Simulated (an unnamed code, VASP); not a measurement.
## GaSb in VASP and in the unnamed code

INCAR

```
SYSTEM = GaSb
PREC = Accurate
ENCUT = 600
EDIFF = 1E-6
ISMEAR = -1
SIGMA = 0.05
LREAL = .FALSE.
LASPH = .TRUE.
NELM = 100
ALGO = Normal
ISIF = 3
LWAVE = .FALSE.
LCHARG = .FALSE.
GGA = PE
IBRION = 2
NSW = 60
EDIFFG = -0.005
```

The input KPOINTS:

```
regular mesh
0
G
  13 13 13
  0 0 0
```

The input POSCAR:

```
GaSb
1.0
    0.0000000000      2.7216090333      2.7216090333
    2.7216090333      0.0000000000      2.7216090333
    2.7216090333      2.7216090333      0.0000000000
Ga Sb
1 1
Direct
    0.0000000000      0.0000000000      0.0000000000
    0.5000000000      0.5000000000      0.5000000000
```

Input for the unnamed code:

```yaml
crystal:
  lattice:
    - [0.0, 2.7216090333, 2.7216090333]
    - [2.7216090333, 0.0, 2.7216090333]
    - [2.7216090333, 2.7216090333, 0.0]
  atoms:
    - { symbol: Ga, position: [0.0, 0.0, 0.0] }
    - { symbol: Sb, position: [0.5, 0.5, 0.5] }
kpoints:
  mp_grid: { grid: [13, 13, 13] }
scf:
  occupations: { method: fermi_dirac, width: 0.05 }
hamiltonian:
  xc: pbe
  pseudopotentials: { kind: paw }
output:
  forces: true
  stress: true
relax:
  f_tol: 0.005
  max_steps: 40
  cell: {}
```

Alike in both runs: task relaxation of cell and atoms; functional PBE; k mesh 13 × 13 × 13; occupations fermi-dirac, width 0.05 eV; no spin polarisation.

|  | VASP | unnamed code |
| --- | --- | --- |
| version | VASP 6.6.1 | unnamed code |
| potentials or method | VASP PAW PBE potentials, release 64 (Ga_d, Sb) | PAW with the unnamed code's default frozen-core files, scalar-relativistic |
| plane-wave cutoff (eV) | 600 | 420 |
| valence electrons in the cell | 18 | 28 |

The unnamed code gave:

| Property | Result |
| --- | --- |
| relaxed volume (Å³/atom) | 24.35 |
| relaxed length of the cell vector where the two differ most in proportion (Å) | 4.099 |

Q: What did VASP give for the same quantities?

A: Relaxed volume (Å³/atom): 24.38; relaxed length of the cell vector where the two differ most in proportion (Å): 4.101.

VASP's potentials hold 18 valence electrons a cell and the unnamed code's 28, so a difference there can come from the potentials and not from the codes.

Neither program's run includes spin-orbit coupling. Noted on VASP's run: the volume moved by over 15 %.

Cost of the runs:

|  | VASP | unnamed code |
| --- | --- | --- |
| wall time | not given | 21 s |
| run on | 1 core | 1 thread |
| processor | Intel Xeon 8259CL | Arm Neoverse V2 |
| launch command | `mpirun -np 1 vasp_std > vasp.out` | `dft run input.yaml --threads 1 --pin off --max-ram 3584MiB --backend cpu --events-out ev --progress --plain --runs-dir out` |

Each time is that of a single run on a host shared with other jobs, which can slow it. The unnamed code's time covers its whole relaxation, of 7 steps. The unnamed code was a development build. These times show the scale of the cost.
